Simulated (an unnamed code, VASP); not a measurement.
**Nb in VASP and in the unnamed code**

Contents of INCAR:

```
ALGO = Normal
EDIFF = 1E-6
ENCUT = 500
GGA = RE
GGA_COMPAT = F
ISIF = 2
ISMEAR = -1
LASPH = T
LCHARG = T
LELF = T
LREAL = F
LVHAR = T
LWAVE = F
NBANDS = 12
NELM = 120
PREC = Accurate
SIGMA = 0.05
```

KPOINTS

```
k-points
0
Gamma
  6 6 6
```

POSCAR

```
Nb
1.0
   -1.6639500000      1.6639500000      1.6639500000
    1.6639500000     -1.6639500000      1.6639500000
    1.6639500000      1.6639500000     -1.6639500000
Nb
1
Direct
    0.0000000000      0.0000000000      0.0000000000
```

File input.yaml:

```yaml
crystal:
  lattice:
    - [-1.66395, 1.66395, 1.66395]
    - [1.66395, -1.66395, 1.66395]
    - [1.66395, 1.66395, -1.66395]
  atoms:
    - { symbol: Nb, position: [0.0, 0.0, 0.0] }
hamiltonian:
  xc: revpbe
  pseudopotentials: { kind: paw }
kpoints:
  mp_grid: { grid: [6, 6, 6] }
scf:
  occupations: { method: fermi_dirac, width: 0.05 }
  n_extra_bands: 6
output:
  forces: true
  stress: true
  eigenvalues: true
  dos: { projected: true, de: 0.05, nscf_kmesh: { grid: [9, 9, 9] } }
```

Alike in both runs: functional revPBE; k mesh 6 × 6 × 6; occupations fermi-dirac, width 0.05 eV; no spin polarisation.

|  | VASP | unnamed code |
| --- | --- | --- |
| version | VASP 6.6.1 | unnamed code |
| potentials or method | VASP PAW PBE potentials, release 64 (Nb_sv) | unnamed-code PAW |
| plane-wave cutoff (eV) | 500 | 420 |
| valence electrons in the cell | 13 | 13 |
| task | single point | projected density of states |

|  | VASP | unnamed code | unnamed code less VASP |
| --- | --- | --- | --- |
| gap on the k mesh at the Fermi level (eV) | none | none | - |
| pressure (GPa) | -3.6 | -3.2 | +0.34 |

VASP's potentials were made for PBE, not for revPBE. A gap of «none» marks a metal or a gap that the smearing closes.

The k mesh is coarse, so the values compare programs but aren't converged.

Run times:

|  | VASP | unnamed code |
| --- | --- | --- |
| wall time | not given | 0.56 s |
| run on | 1 core | 2 threads |
| processor | Intel Xeon 8259CL | Arm Neoverse V1 |
| launch command | `mpirun -np 1 vasp_std > vasp.out` | `dft run input.yaml --threads 2 --pin off --max-ram 5632MiB --backend cpu --events-out ev --progress --plain --runs-dir out` |

Each time is that of a single run on a shared host, so it is rough. A run may also have computed things that aren't shown. The unnamed code was a development build.
